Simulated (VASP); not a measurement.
# Pb (Fm-3m) in VASP: single point with PBE

Aim: the single point of Pb with PBE.

Everything below comes from runs of VASP 6.6.1. Logs are shortened: lines on timing, memory, paths and dates and some standing lists are left out, and cuts for length are marked.

### Step 1. The cell of the first run

Symmetry: Fm-3m, No. 225, cubic system. The conventional cell has a = 4.977 Å, b = 4.977 Å, c = 4.977 Å, α = 90.00°, β = 90.00°, γ = 90.00°. Within 4.6 Å of Pb (site symmetry m-3m) lie 12 Pb at 3.52 Å.

### Step 2. Single point, PBE (30.81 Å³/atom)

Input file INCAR:

```
PREC     = Accurate       # precision mode
ENCUT    = 500            # plane-wave cutoff, eV
EDIFF    = 1E-6           # SCF threshold, eV
ISMEAR   = 0              # smearing method
SIGMA    = 0.05           # smearing width, eV
LREAL    = False          # projectors in reciprocal space
LASPH    = True           # aspherical terms in the spheres
NELM     = 120            # most SCF steps
ALGO     = Normal         # electronic algorithm
ISIF     = 2              # what is computed and relaxed
LWAVE    = False          # write WAVECAR
LCHARG   = False          # write CHGCAR
GGA      = PE             # functional
NBANDS   = 13             # bands
GGA_COMPAT= False
```

Input file KPOINTS:

```
Automatic mesh
0
Gamma
  14 14 14
```

Input file POSCAR:

```
Pb
1.0
    0.0000000000      2.4882773232      2.4882773232
    2.4882773232      0.0000000000      2.4882773232
    2.4882773232      2.4882773232      0.0000000000
Pb
1
Direct
    0.0000000000      0.0000000000      0.0000000000
```

Potentials or basis: VASP PAW PBE potentials, release 64 (Pb_d).

On the command line:

```bash
> cat potpaw_PBE.64/Pb_d/POTCAR > POTCAR
> mpirun -np 1 vasp_std > vasp.out
```

OUTCAR:

```text
PREC = Accurate
   ENCUT = 500
   EDIFF = 1E-6
   ISMEAR = 0
   LREAL = False
   LASPH = True
   NELM = 120
   ISIF = 2
   GGA = PE

 ion  position               nearest neighbor table
   1  0.000  0.000  0.000-

  LATTYP: Found a face centered cubic cell.
 ALAT       =     4.9765546464

  Lattice vectors:

 A1 = (   0.0000000000,   2.4882773232,   2.4882773232)
 A2 = (   2.4882773232,   0.0000000000,   2.4882773232)
 A3 = (   2.4882773232,   2.4882773232,   0.0000000000)

Analysis of symmetry for initial positions (statically):
=====================================================================
 Subroutine PRICEL returns:
 Original cell was already a primitive cell.

 Routine SETGRP: Setting up the symmetry group for a
 face centered cubic supercell.

 Subroutine GETGRP returns: Found 48 space group operations
 (whereof 48 operations were pure point group operations)
 out of a pool of 48 trial point group operations.

The static configuration has the point symmetry O_h .

Analysis of symmetry for dynamics (positions and initial velocities):
=====================================================================
 Subroutine PRICEL returns:
 Original cell was already a primitive cell.

 Routine SETGRP: Setting up the symmetry group for a
 face centered cubic supercell.

 Subroutine GETGRP returns: Found 48 space group operations
 (whereof 48 operations were pure point group operations)
 out of a pool of 48 trial point group operations.

The dynamic configuration has the point symmetry O_h .

 Subroutine INISYM returns: Found 48 space group operations
 (whereof 48 operations are pure point group operations),
 and found     1 'primitive' translations

----------------------------------------------------------------------------------------

                                     Primitive cell

  volume of cell :      30.8125

  direct lattice vectors                    reciprocal lattice vectors
     0.000000000  2.488277323  2.488277323    -0.200942232  0.200942232  0.200942232
     2.488277323  0.000000000  2.488277323     0.200942232 -0.200942232  0.200942232
     2.488277323  2.488277323  0.000000000     0.200942232  0.200942232 -0.200942232

  length of vectors
     3.518955537  3.518955537  3.518955537     0.348042156  0.348042156  0.348042156

  position of ions in fractional coordinates (direct lattice)
     0.000000000  0.000000000  0.000000000

  ion indices of the primitive-cell ions
   primitive index   ion index
                 1           1

----------------------------------------------------------------------------------------

 KPOINTS: Automatic mesh

Automatic generation of k-mesh.
 Grid dimensions read from file:
 generate k-points for:   14   14   14

 Generating k-lattice:

  Cartesian coordinates                     Fractional coordinates (reciprocal lattice)
    -0.014353017  0.014353017  0.014353017     0.071428571  0.000000000  0.000000000
     0.014353017 -0.014353017  0.014353017     0.000000000  0.071428571  0.000000000
     0.014353017  0.014353017 -0.014353017     0.000000000  0.000000000  0.071428571

  Length of vectors
     0.024860154  0.024860154  0.024860154

  Shift w.r.t. Gamma in fractional coordinates (k-lattice)
     0.000000000  0.000000000  0.000000000

 Subroutine IBZKPT returns following result:
 ===========================================

 Found    104 irreducible k-points:

 Following reciprocal coordinates:
            Coordinates               Weight
  0.000000  0.000000  0.000000      1.000000
  0.071429  0.000000  0.000000      8.000000
  0.142857  0.000000  0.000000      8.000000
  0.214286  0.000000  0.000000      8.000000
  0.285714  0.000000  0.000000      8.000000
  0.357143  0.000000  0.000000      8.000000
[... 16 lines left out ...]
  0.214286  0.142857  0.000000     24.000000
  0.285714  0.142857  0.000000     24.000000
 [... further k-points ...]
   k-points           NKPTS =    104   k-points in BZ     NKDIM =    104   number of bands    NBANDS=     13
   number of dos      NEDOS =    301   number of ions     NIONS =      1
   total plane-waves  NPLWV =  21952
   dimension x,y,z NGX =    28 NGY =   28 NGZ =   28
   dimension x,y,z NGXF=    56 NGYF=   56 NGZF=   56
   ions per type =               1
   NGX,Y,Z   is equivalent  to a cutoff of  13.23, 13.23, 13.23 a.u.
   NGXF,Y,Z  is equivalent  to a cutoff of  26.46, 26.46, 26.46 a.u.
 SYSTEM =  unknown system
   PREC   = accura    normal or accurate (medium, high low for compatibility)
   ISTART =      0    job   : 0-new  1-cont  2-samecut
   ICHARG =      2    charge: 1-file 2-atom 10-const
   ISPIN  =      1    spin polarized calculation?
   LNONCOLLINEAR =      F non collinear calculations
   LSORBIT =      F    spin-orbit coupling
   LASPH  =      T    aspherical Exc in radial PAW
   ENCUT  =  500.0 eV  36.75 Ry    6.06 a.u.   6.42  6.42  6.42*2*pi/ulx,y,z
   NELM   =    120;   NELMIN=  2; NELMDL= -5     # of ELM steps
   EDIFF  = 0.1E-05   stopping-criterion for ELM
   LREAL  =      F    real-space projection
   EDIFFG = 0.1E-04   stopping-criterion for IOM
   NSW    =      0    number of steps for IOM
   IBRION =     -1    ionic relax: 0-MD 1-quasi-New 2-CG
   NFREE  =      0    steps in history (QN), initial steepest desc. (CG)
   ISIF   =      2    stress and relaxation
   ISYM   =      2    0-nonsym 1-usesym 2-fastsym
   POTIM  = 0.5000    time-step for ionic-motion
   TEBEG  =    0.0;   TEEND  =   0.0 temperature during run
   PSTRESS=    0.0 pullay stress
   NELECT =      14.0000    total number of electrons
   NUPDOWN=      -1.0000    fix difference up-down
   EMIN   =  10.00;   EMAX   =-10.00  energy-range for DOS
   EFERMI =   0.00;   METHOD = LEGACY
   ISMEAR =     0;   SIGMA  =   0.05  broadening in eV -4-tet -1-fermi 0-gaus
   EFERMI_NEDOS =   21; number of points for ismear=-14 and -15
   IALGO  =     38    algorithm
   IMIX   =      4    mixing-type and parameters
     AMIX     =   0.40;   BMIX     =  1.00
     AMIX_MAG =   1.60;   BMIX_MAG =  1.00
  volume/ion in A,a.u.               =      30.81       207.93
  Fermi-wavevector in a.u.,A,eV,Ry     =   1.258564  2.378342 21.551411  1.583984
  Thomas-Fermi vector in A             =   2.392168
   LORBIT       =      0    0 simple, 1 ext, 2 COOP (PROOUT), +10 PAW based schemes
   GGA     = PE    functional components
   LHFCALC =     F    Hartree Fock is set to
   AEXX    =    0.0000 exact exchange contribution
   IVDW    =     0    specifies the selected vdW correction
   LEPSILON=     F    determine dielectric tensor
   LRPA    =     F    only Hartree local field effects (RPA)
 non-spin polarized calculation
 Gauss-broadening in eV      SIGMA  =   0.05
  energy-cutoff  :      500.00
  volume of cell :       30.81
 maximum number of plane-waves:       801
 NGX is ok and might be reduce to    28

 number of electron      14.0000000 magnetization

 Free energy of the ion-electron system (eV)
  ---------------------------------------------------
  ext. energy  EPLUGINS =         0.00000000
  ---------------------------------------------------
  free energy    TOTEN  =        -3.56180590 eV

  energy without entropy =       -3.56099752  energy(sigma->0) =       -3.56140171

 E-fermi :   7.1398     XC(G=0): -10.1082

 val. band max:        7.1251700127   @ k =   0.3571   0.2143   0.0000
 cond. band min:       7.1494458541   @ k =  -0.2857   0.2857   0.0714
 fundamental gap:      0.0242758414
 Fermi energy:         7.1397680398

 k-point     1 :       0.0000    0.0000    0.0000
  band No.  band energies     occupation
      1      -9.9574      2.00000
      2      -9.9574      2.00000
      3      -9.9574      2.00000
      4      -9.8240      2.00000
      5      -9.8240      2.00000
      6      -4.5429      2.00000
      7      14.3956      0.00000
      8      14.3956      0.00000
      9      14.3956      0.00000
     10      16.8564      0.00000
     11      18.2389      0.00000
     12      19.4706      0.00000
     13      19.4706      0.00000

 k-point     2 :       0.0714    0.0000    0.0000
  band No.  band energies     occupation
      1      -9.9575      2.00000
      2      -9.9503      2.00000
      3      -9.9503      2.00000
      4      -9.8246      2.00000
      5      -9.8246      2.00000
      6      -4.4463      2.00000
      7      13.2184      0.00000
      8      14.2740      0.00000
      9      14.2740      0.00000
     10      16.6133      0.00000
     11      18.7850      0.00000
     12      19.6873      0.00000
     13      19.6873      0.00000

 k-point     3 :       0.1429    0.0000    0.0000
  band No.  band energies     occupation
      1      -9.9584      2.00000
      2      -9.9342      2.00000
      3      -9.9342      2.00000
      4      -9.8220      2.00000
      5      -9.8220      2.00000
      6      -4.1564      2.00000
      7      11.0815      0.00000
      8      13.9649      0.00000
      9      13.9649      0.00000
     10      16.3076      0.00000
     11      19.6456      0.00000
     12      20.1342      0.00000
     13      20.1770      0.00000
[... 305 lines left out ...]
 k-point    23 :       0.2143    0.1429    0.0000
  band No.  band energies     occupation
      1      -9.9957      2.00000
      2      -9.8897      2.00000
      3      -9.8827      2.00000
      4      -9.8605      2.00000
      5      -9.7870      2.00000
      6      -3.6751      2.00000
      7      10.3066      0.00000
      8      12.1736      0.00000
      9      12.4682      0.00000
     10      15.6763      0.00000
     11      16.6831      0.00000
     12      21.1358      0.00000
     13      22.0690      0.00000

 k-point    24 :       0.2857    0.1429    0.0000
  band No.  band energies     occupation
      1      -9.9959      2.00000
      2      -9.9020      2.00000
      3      -9.8753      2.00000
      4      -9.8351      2.00000
      5      -9.7580      2.00000
      6      -3.1364      2.00000
      7       8.3102      0.00000
      8      11.7644      0.00000
      9      11.9913      0.00000
     10      15.4947      0.00000
     11      17.0638      0.00000
     12      20.6937      0.00000
     13      21.4371      0.00000

 [... further k-points ...]
[... 5 lines left out ...]
  --------------------------------------------------------------------------------------
  -------------------------------------------------------------------------------------
  Total        0.3075490      0.3075490      0.3075490      0.0000000     -0.0000000      0.0000000
  in kB       15.9918432     15.9918432     15.9918432      0.0000000     -0.0000000      0.0000000
  external PRESSURE =      15.9918432 kB  Pullay stress =       0.0000000 kB

 VOLUME and BASIS-vectors are now :
 -----------------------------------------------------------------------------
  energy-cutoff  :      500.00
  volume of cell :       30.81
      direct lattice vectors                 reciprocal lattice vectors
     0.000000000  2.488277323  2.488277323    -0.200942232  0.200942232  0.200942232
     2.488277323  0.000000000  2.488277323     0.200942232 -0.200942232  0.200942232
     2.488277323  2.488277323  0.000000000     0.200942232  0.200942232 -0.200942232

 POSITION                                       TOTAL-FORCE (eV/Angst)
 -----------------------------------------------------------------------------------
      0.00000      0.00000      0.00000        -0.000000     -0.000000     -0.000000
 -----------------------------------------------------------------------------------
    total drift:                               -0.000000     -0.000000     -0.000000

  FREE ENERGIE OF THE ION-ELECTRON SYSTEM (eV)
  ---------------------------------------------------
  free  energy   TOTEN  =        -3.5618059040 eV

  energy  without entropy=       -3.5609975200  energy(sigma->0) =       -3.56140171
```

It took 26 s on 1 thread of Intel Xeon (Emerald Rapids), shared host; peak memory 0.18 GiB.

Results:

* Free energy: -3.5618 eV
* Pressure: 1.6 GPa
* Band gap on the k mesh: zero (bands 7 and 8 overlap by 8.82 eV)

Levels at points of the mesh, in eV from the Fermi level:
| k point | band 3 | band 4 | band 5 | band 6 | band 7 | band 8 | band 9 | band 10 | band 11 | band 12 |
| --- | --- | --- | --- | --- | --- | --- | --- | --- | --- | --- |
| (0.00, 0.00, 0.00) | -17.10 | -16.96 | -16.96 | -11.68 | 7.26 | 7.26 | 7.26 | 9.72 | 11.10 | 12.33 |
| (0.50, 0.00, 0.00) | -17.09 | -16.84 | -16.84 | -8.15 | -4.16 | 5.46 | 5.46 | 9.19 | 9.29 | 11.07 |
| (0.50, 0.50, 0.00) | -16.85 | -16.80 | -16.80 | -6.78 | -3.24 | 2.00 | 2.00 | 5.30 | 6.56 | 18.13 |

Caveat: spin-orbit coupling is left out, which moves the levels of the heavy elements.

The gap in the log of VASP goes by the Fermi energy; the results here count the filled bands.